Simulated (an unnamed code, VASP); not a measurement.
# One calculation of Ni, two programs

The input INCAR:

```
SYSTEM = Ni
ALGO = Normal
EDIFF = 1E-6
ENCUT = 520
GGA = RE
ISIF = 2
ISMEAR = -1
ISPIN = 2
LASPH = .TRUE.
LCHARG = .TRUE.
LELF = .TRUE.
LMAXMIX = 4
LORBIT = 11
LREAL = .FALSE.
LVHAR = .TRUE.
LWAVE = .FALSE.
MAGMOM = 0.7 0.7
NBANDS = 21
NELM = 150
PREC = Accurate
SIGMA = 0.05
```

KPOINTS

```
k-points
0
G
  16 16 9
  0 0 0
```

POSCAR

```
Ni
1.0
    2.4020176679      0.0000000000      0.0000000000
   -1.2010088340      2.0802083208      0.0000000000
    0.0000000000      0.0000000000      3.9337566084
Ni
2
Direct
    0.3333333333      0.6666666667      0.2500000000
    0.6666666667      0.3333333333      0.7500000000
```

Input for the unnamed code:

```yaml
crystal:
  lattice:
    - [2.4020176679, 0.0, 0.0]
    - [-1.201008834, 2.0802083208, 0.0]
    - [0.0, 0.0, 3.9337566084]
  atoms:
    - { symbol: Ni, position: [0.3333333333, 0.6666666667, 0.25], spin: 0.7 }
    - { symbol: Ni, position: [0.6666666667, 0.3333333333, 0.75], spin: 0.7 }
hamiltonian:
  xc: revpbe
  pseudopotentials:
    kind: paw
    paw:
      Ni: "pseudopotentials/Ni.paw"
basis:
  ecutwfc: 420
  fft_grid_basis: typed
kpoints:
  mp_grid: { grid: [16, 16, 9], shift: [0, 0, 0] }
magnetization:
  spin_polarized: true
scf:
  occupations: { method: fermi_dirac, width: 0.05 }
  lower_state_search: "off"
output:
  stress: true
  write_density: true
  write_potential: true
  elf: true
  volumetric_format: npy
```

Alike in both runs: task single point; functional revPBE; k mesh 16 × 16 × 9; occupations fermi-dirac, width 0.05 eV; collinear spin.

|  | VASP | unnamed code |
| --- | --- | --- |
| version | VASP 6.6.1 | unnamed code |
| potentials or method | VASP PAW PBE potentials, release 64 (Ni) | plane waves (420 eV) with PAW, scalar-relativistic |
| plane-wave cutoff (eV) | 520 | 420 |
| valence electrons in the cell | 20 | 36 |

|  | VASP | unnamed code | unnamed code less VASP |
| --- | --- | --- | --- |
| net moment per atom (μB) | 0.58 | 0.59 | +0.013 |
| size of the moment on the site where the two differ most (μB) | 0.58 | 0.63 | +0.045 |

VASP's potentials were made for PBE, not for revPBE. Site moments also hang on the region over which each program counts them. VASP's potentials hold 20 valence electrons a cell and the unnamed code's 36, so a difference there can come from the potentials and not from the codes.
